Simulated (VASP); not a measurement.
# TaN (P-6m2) in VASP: further runs, part 2 of 2

VASP 6.6.1. Earlier steps stand in the parts before.

## (3) Single point, LDA+U, collinear spin

INCAR reads:

```
PREC = Accurate
ENCUT = 600
EDIFF = 1E-6
ISMEAR = 0
SIGMA = 0.05
LREAL = F
LASPH = T
NELM = 200
ALGO = Normal
ISIF = 2
LWAVE = F
LCHARG = F
ISPIN = 2
MAGMOM = 1.11 0.12
LORBIT = 11
NUPDOWN = 2.2
LMAXMIX = 4
LDAU = T
LDAUTYPE = 2
LDAUL = 2 -1
LDAUU = 7 0
LDAUJ = 0 0
LDAUPRINT = 1
NBANDS = 19
GGA_COMPAT = F
```

KPOINTS reads:

```
regular mesh
0
Gamma
  7 7 7
```

POSCAR reads:

```
TaN
1.0
    2.9380011100      0.0000000000      0.0000000000
   -1.4690005500      2.5443836000      0.0000000000
    0.0000000000      0.0000000000      2.8830022100
Ta N
1 1
Direct
    0.3333333333      0.6666666667      0.5000000000
    0.0000000000      0.0000000000      0.0000000000
```

Potentials or basis: VASP PAW LDA potentials, release 64 (Ta_pv, N).

On the command line:

```bash
$ cat potpaw_LDA.64/Ta_pv/POTCAR potpaw_LDA.64/N/POTCAR > POTCAR
$ mpirun -np 1 vasp_std > vasp.out
```

OUTCAR:

```text
PREC = Accurate
   ENCUT = 600
   EDIFF = 1E-6
   ISMEAR = 0
   LREAL = F
   LASPH = T
   NELM = 200
   ISIF = 2
   ISPIN = 2
   LORBIT = 11
   NUPDOWN = 2.2

 ion  position               nearest neighbor table
   1  0.333  0.667  0.500-   2 2.23   2 2.23   2 2.23   2 2.23   2 2.23   2 2.23
   2  0.000  0.000  0.000-   1 2.23   1 2.23   1 2.23   1 2.23   1 2.23   1 2.23

  LATTYP: Found a hexagonal cell.
 ALAT       =     2.9380011100
 C/A-ratio  =     0.9812801636

  Lattice vectors:

 A1 = (   2.9380011100,   0.0000000000,   0.0000000000)
 A2 = (  -1.4690005500,   2.5443836000,   0.0000000000)
 A3 = (   0.0000000000,   0.0000000000,   2.8830022100)

Analysis of symmetry for initial positions (statically):
=====================================================================
 Subroutine PRICEL returns:
 Original cell was already a primitive cell.

 Routine SETGRP: Setting up the symmetry group for a
 hexagonal supercell.

 Subroutine GETGRP returns: Found 12 space group operations
 (whereof 12 operations were pure point group operations)
 out of a pool of 24 trial point group operations.

The static configuration has the point symmetry D_3h.

Analysis of symmetry for dynamics (positions and initial velocities):
=====================================================================
 Subroutine PRICEL returns:
 Original cell was already a primitive cell.

 Routine SETGRP: Setting up the symmetry group for a
[... 190 lines left out ...]
  o =  0.2315  v =  0.0000 -0.5330  0.0000  0.8461 -0.0000  0.0000  0.0000  0.0000  0.0000  0.0000      0.0000  0.0000  0.0000  0.0000  0.0000  0.0000  0.0000  0.0000  0.0000  0.0000
  o =  0.2315  v =  0.0000  0.8461 -0.0000  0.5330  0.0000  0.0000  0.0000  0.0000  0.0000  0.0000      0.0000  0.0000  0.0000  0.0000  0.0000  0.0000  0.0000  0.0000  0.0000  0.0000
  o =  0.4775  v = -1.0000 -0.0000 -0.0000  0.0000 -0.0002  0.0000  0.0000  0.0000  0.0000  0.0000      0.0000  0.0000  0.0000  0.0000  0.0000  0.0000  0.0000  0.0000  0.0000  0.0000
  o =  0.4775  v =  0.0002  0.0000  0.0000  0.0000 -1.0000  0.0000  0.0000  0.0000  0.0000  0.0000      0.0000  0.0000  0.0000  0.0000  0.0000  0.0000  0.0000  0.0000  0.0000  0.0000
  o =  0.5211  v = -0.0000  0.0000  1.0000 -0.0000  0.0000  0.0000  0.0000  0.0000  0.0000  0.0000      0.0000  0.0000  0.0000  0.0000  0.0000  0.0000  0.0000  0.0000  0.0000  0.0000

 number of electron      16.0000002 magnetization       2.2000815

 Free energy of the ion-electron system (eV)
  ---------------------------------------------------
  ext. energy  EPLUGINS =         0.00000000
  ---------------------------------------------------
  free energy    TOTEN  =       -15.28865451 eV

  energy without entropy =      -15.28703202  energy(sigma->0) =      -15.28784326

 E-fermi :   5.4463     XC(G=0): -13.4985

 val. band max:       11.1984415253   @ k =   0.2857   0.2857   0.0000
 cond. band min:       5.5219428600   @ k =   0.0000   0.0000   0.2857
 fundamental gap:     -5.6764986654
 Fermi energy:        11.2104945375

 spin component 1

 k-point     1 :       0.0000    0.0000    0.0000
  band No.  band energies     occupation
      1     -26.8710      1.00000
      2     -26.7137      1.00000
      3     -26.7137      1.00000
      4      -9.2019      1.00000
      5       3.0891      1.00000
      6       3.5930      1.00000
[... 1049 lines left out ...]
     18      27.5920      0.00000
     19      32.0743      0.00000

 [... further k-points ...]
[... 5 lines left out ...]
  --------------------------------------------------------------------------------------
  -------------------------------------------------------------------------------------
  Total        5.8953379      5.8953379      5.7000485      0.0000000      0.0000000      0.0000000
  in kB      438.2680016    438.2680025    423.7499083      0.0000009      0.0000000      0.0000000
  external PRESSURE =     433.4286375 kB  Pullay stress =       0.0000000 kB

 VOLUME and BASIS-vectors are now :
 -----------------------------------------------------------------------------
  energy-cutoff  :      600.00
  volume of cell :       21.55
      direct lattice vectors                 reciprocal lattice vectors
     2.938001110  0.000000000  0.000000000     0.340367468  0.196511249  0.000000000
    -1.469000550  2.544383600  0.000000000     0.000000000  0.393022499  0.000000000
     0.000000000  0.000000000  2.883002210     0.000000000  0.000000000  0.346860643

 POSITION                                       TOTAL-FORCE (eV/Angst)
 -----------------------------------------------------------------------------------
      0.00000      1.69626      1.44150         0.000000      0.000000      0.000000
      0.00000      0.00000      0.00000        -0.000000      0.000000      0.000000
 -----------------------------------------------------------------------------------
    total drift:                               -0.000000      0.000000     -0.000000

  FREE ENERGIE OF THE ION-ELECTRON SYSTEM (eV)
  ---------------------------------------------------
  free  energy   TOTEN  =       -15.2886545089 eV

  energy  without entropy=      -15.2870320173  energy(sigma->0) =      -15.28784326

 total charge

# of ion       s       p       d       tot
------------------------------------------
    1        0.316   6.249   2.378   8.943
    2        1.224   2.526   0.000   3.750
--------------------------------------------------
tot          1.540   8.775   2.378  12.693

 magnetization (x)

# of ion       s       p       d       tot
------------------------------------------
    1        0.027   0.059   1.436   1.522
    2        0.008   0.124   0.000   0.132
--------------------------------------------------
tot          0.035   0.183   1.436   1.654
```

OSZICAR:

```text
N       E                     dE             d eps       ncg     rms          rms(c)
DAV:   1     0.117460197817E+03    0.11746E+03   -0.87979E+03  2432   0.963E+02
DAV:   2    -0.139884779252E+02   -0.13145E+03   -0.12499E+03  2813   0.287E+02
DAV:   3    -0.176897620419E+02   -0.37013E+01   -0.36642E+01  2997   0.420E+01
DAV:   4    -0.177012977359E+02   -0.11536E-01   -0.11531E-01  2636   0.253E+00
DAV:   5    -0.177013245242E+02   -0.26788E-04   -0.26788E-04  2677   0.127E-01    0.213E+01
DAV:   6    -0.152310519417E+02    0.24703E+01   -0.71726E+00  2559   0.218E+01    0.937E+00
DAV:   7    -0.153004415994E+02   -0.69390E-01   -0.42464E-01  2492   0.486E+00    0.636E+00
DAV:   8    -0.152645257594E+02    0.35916E-01   -0.14552E-01  2531   0.228E+00    0.188E+00
DAV:   9    -0.152873327870E+02   -0.22807E-01   -0.17777E-02  2591   0.893E-01    0.462E-01
DAV:  10    -0.152875578783E+02   -0.22509E-03   -0.27415E-03  2585   0.359E-01    0.230E-01
DAV:  11    -0.152884459876E+02   -0.88811E-03   -0.11097E-03  2603   0.198E-01    0.125E-01
DAV:  12    -0.152886397195E+02   -0.19373E-03   -0.27150E-04  2600   0.936E-02    0.469E-02
DAV:  13    -0.152886480756E+02   -0.83561E-05   -0.16809E-05  2603   0.351E-02    0.189E-02
DAV:  14    -0.152886537051E+02   -0.56296E-05   -0.86851E-06  2594   0.176E-02    0.852E-03
DAV:  15    -0.152886545089E+02   -0.80374E-06   -0.20366E-06  1607   0.592E-03
   1 F= -.15288655E+02 E0= -.15287843E+02  d E =-.162249E-02  mag=     2.2000
```

stdout:

```text
POSCAR found type information on POSCAR TaN
 POSCAR found :  2 types and       2 ions
 scaLAPACK will be used
 LDA part: xc-table for (Slater(with rela. corr.)+CA(PZ))
 , standard interpolation
 POSCAR, INCAR and KPOINTS ok, starting setup
 FFT: planning ... GRIDC
 FFT: planning ... GRID_SOFT
 FFT: planning ... GRID
 WAVECAR not read
 entering main loop
```

It took 26 s on 1 thread of Intel Xeon 8481C, shared host; peak memory 0.15 GiB.

Results:

```
Free energy                                           : -15.2887 eV
Pressure                                              : 43.3 GPa
Net moment                                            : 2.20 μB per cell
Site moments                                          : Ta +1.52; N +0.13 μB
Valence electrons inside the program's atomic spheres : Ta 8.94; N 3.75
```

Eigenvalues of the final occupation matrices:
| site | spin | trace | eigenvalues |
| --- | --- | --- | --- |
| site 1 d | 1 | 1.94 | 0.23 0.23 0.48 0.48 0.52 |
| site 1 d | 2 | 0.48 | 0.05 0.07 0.07 0.14 0.14 |

Caveat: the cell stands under pressure; spin-orbit coupling is left out, which moves the levels of the heavy elements; the total moment is fixed, so each spin has its own Fermi level and the state may be an excited one.

## (4) Single point, LDA+U, collinear spin, zero start

INCAR reads:

```
SYSTEM = TaN
PREC = Accurate
ENCUT = 600
EDIFF = 1E-6
ISMEAR = 0
SIGMA = 0.05
LREAL = .FALSE.
LASPH = .TRUE.
NELM = 200
ALGO = Normal
ISIF = 2
LWAVE = .FALSE.
LCHARG = .FALSE.
ISPIN = 2
MAGMOM = 0 0
LORBIT = 11
LMAXMIX = 4
LDAU = .TRUE.
LDAUTYPE = 2
LDAUL = 2 -1
LDAUU = 7 0
LDAUJ = 0 0
LDAUPRINT = 1
GGA = CA
NBANDS = 19
GGA_COMPAT = .FALSE.
```

KPOINTS reads:

```
regular mesh
0
G
  7 7 7
  0 0 0
```

POSCAR is that of step 3.

On the command line:

```bash
$ cat potpaw_LDA.64/Ta_pv/POTCAR potpaw_LDA.64/N/POTCAR > POTCAR
$ mpirun -np 1 vasp_std > vasp.out
```

Run time: 14 s. Hardware: 1 thread of Intel Xeon 8481C, shared host; peak memory 0.15 GiB.

Results (log left out):

```yaml
Free_energy: -18.4265 eV
Pressure: 13.5 GPa
Band_gap_on_the_k_mesh: zero (filled and empty bands touch)
Net_moment: 0.00 μB per cell
Valence_electrons_inside_the_program's_atomic_spheres: Ta 8.84; N 3.74
```

Stress tensor (GPa, compression positive):
```
13.07  0.00  0.00
 0.00 13.07  0.00
 0.00  0.00 14.36
```

Levels at points of the mesh, in eV from the Fermi level:
Spin up:
| k point | band 6 | band 7 | band 8 | band 9 | band 10 | band 11 |
| --- | --- | --- | --- | --- | --- | --- |
| (0.00, 0.00, 0.00) | -4.84 | -4.57 | -3.51 | 1.50 | 3.40 | 3.40 |
Spin down:
```csv
k point,band 6,band 7,band 8,band 9,band 10,band 11
"(0.00, 0.00, 0.00)",-4.84,-4.57,-3.51,1.50,3.40,3.40
```

Eigenvalues of the final occupation matrices:
| site | spin | trace | eigenvalues |
| --- | --- | --- | --- |
| site 1 d | 1 | 1.13 | 0.17 0.17 0.25 0.25 0.31 |
| site 1 d | 2 | 1.13 | 0.17 0.17 0.25 0.25 0.31 |

Caveat: the cell stands under pressure; spin-orbit coupling is left out, which moves the levels of the heavy elements.

## (5) Single point, LDA+U, collinear spin

INCAR reads:

```
SYSTEM = TaN
  PREC = Accurate
  ENCUT = 600
  EDIFF = 1E-6
  ISMEAR = 0
  SIGMA = 0.05
  LREAL = .False.
  LASPH = .True.
  NELM = 200
  ALGO = Normal
  ISIF = 2
  LWAVE = .False.
  LCHARG = .True.
  ISPIN = 2
  MAGMOM = 0.96 -0.01
  LORBIT = 11
  NUPDOWN = 1.8
  LMAXMIX = 4
  LDAU = .True.
  LDAUTYPE = 2
  LDAUL = 2 -1
  LDAUU = 7 0
  LDAUJ = 0 0
  LDAUPRINT = 1
  GGA = CA
  LELF = .True.
  LVHAR = .True.
  NBANDS = 19
  GGA_COMPAT = .False.
```

KPOINTS reads:

```
Automatic mesh
0
Gamma
  7 7 7
  0 0 0
```

POSCAR is that of step 4.

On the command line:

```bash
$ cat potpaw_LDA.64/Ta_pv/POTCAR potpaw_LDA.64/N/POTCAR > POTCAR
$ mpirun -np 1 vasp_std > vasp.out
```

Run time: 18 s. Hardware: 1 thread of Intel Xeon 8481C, shared host; peak memory 0.15 GiB.

Results (log left out):

```
Free energy                                           : -16.2047 eV
Pressure                                              : 34.3 GPa
Net moment                                            : 1.80 μB per cell
Site moments                                          : Ta +1.30; N +0.04 μB
Valence electrons inside the program's atomic spheres : Ta 8.91; N 3.75
```

Stress tensor (GPa, compression positive):
```
35.08  0.00  0.00
 0.00 35.08  0.00
 0.00  0.00 32.68
```

Eigenvalues of the final occupation matrices:
| site | spin | trace | eigenvalues |
| --- | --- | --- | --- |
| site 1 d | 1 | 1.81 | 0.23 0.23 0.42 0.46 0.46 |
| site 1 d | 2 | 0.57 | 0.09 0.09 0.11 0.15 0.15 |

Caveat: the cell stands under pressure; spin-orbit coupling is left out, which moves the levels of the heavy elements; the total moment is fixed, so each spin has its own Fermi level and the state may be an excited one.

## (6) Single point, LDA+U, collinear spin

INCAR reads:

```
  PREC = Accurate
  ENCUT = 600
  EDIFF = 1E-6
  ISMEAR = 0
  SIGMA = 0.05
  LREAL = False
  LASPH = True
  NELM = 200
  ALGO = Normal
  ISIF = 2
  LWAVE = False
  LCHARG = True
  ISPIN = 2
  MAGMOM = 2 0
  LORBIT = 11
  LMAXMIX = 4
  LDAU = True
  LDAUTYPE = 2
  LDAUL = 2 -1
  LDAUU = 7 0
  LDAUJ = 0 0
  LDAUPRINT = 1
  GGA = CA
  LELF = True
  LVHAR = True
  NBANDS = 19
  GGA_COMPAT = False
```

KPOINTS reads:

```
regular mesh
0
Gamma
  7 7 7
```

POSCAR is that of step 5.

Potentials or basis: VASP PAW LDA potentials, release 64 (Ta_pv, N).

On the command line:

```bash
$ cat potpaw_LDA.64/Ta_pv/POTCAR potpaw_LDA.64/N/POTCAR > POTCAR
$ mpirun -np 1 vasp_std > vasp.out
```

Run time: 23 s. Hardware: 1 thread of Intel Xeon 8481C, shared host; peak memory 0.15 GiB.

Results (log left out):

```yaml
Free_energy: -18.4265 eV
Pressure: 13.5 GPa
Band_gap_on_the_k_mesh: zero (filled and empty bands touch)
Net_moment: 0.00 μB per cell
Valence_electrons_inside_the_program's_atomic_spheres: Ta 8.84; N 3.74
```

Stress tensor (GPa, compression positive):
```
13.07  0.00  0.00
 0.00 13.07  0.00
 0.00  0.00 14.36
```

Levels at points of the mesh, in eV from the Fermi level:
Spin up:
| k point | band 6 | band 7 | band 8 | band 9 | band 10 | band 11 |
| --- | --- | --- | --- | --- | --- | --- |
| (0.00, 0.00, 0.00) | -4.84 | -4.57 | -3.51 | 1.50 | 3.40 | 3.40 |
Spin down:
```csv
k point,band 4,band 5,band 6,band 7,band 8,band 9,band 10,band 11,band 12,band 13
"(0.00, 0.00, 0.00)",-18.25,-4.84,-4.84,-4.57,-3.51,1.50,3.40,3.40,4.65,4.65
```

Eigenvalues of the final occupation matrices:
```csv
site,spin,trace,eigenvalues
site 1 d,1,1.13,0.16 0.16 0.25 0.25 0.31
site 1 d,2,1.13,0.17 0.17 0.25 0.25 0.31
```

Caveat: the cell stands under pressure; spin-orbit coupling is left out, which moves the levels of the heavy elements.

## (7) The runs side by side

| spin | fixed moment (μB) | gap on the mesh (eV) | pressure (GPa) | moment (μB) |
| --- | --- | --- | --- | --- |
| collinear | 1.5 | - | 28.6 | 1.50 |
| collinear | 2.2 | - | 43.3 | 2.20 |
| collinear, zero start | - | none | 13.5 | 0.00 |
| collinear | 1.8 | - | 34.3 | 1.80 |
| collinear | - | none | 13.5 | 0.00 |

Alike in all rows: task single point; level LDA+U; potentials or basis VASP PAW LDA potentials, release 64 (Ta_pv, N); Ta d U = 7.0 eV; cell as given; k mesh 7 × 7 × 7; cutoff (eV) 600; smearing gaussian 0.05 eV.

Caveats: the cell stands under pressure; spin-orbit coupling is left out, which moves the levels of the heavy elements; the total moment is fixed, so each spin has its own Fermi level and the state may be an excited one (at least some runs).

Total energies depend on the potentials used, so only differences within one code and one set of settings carry meaning.

The gap in the log of VASP goes by the Fermi energy; the results here count the filled bands.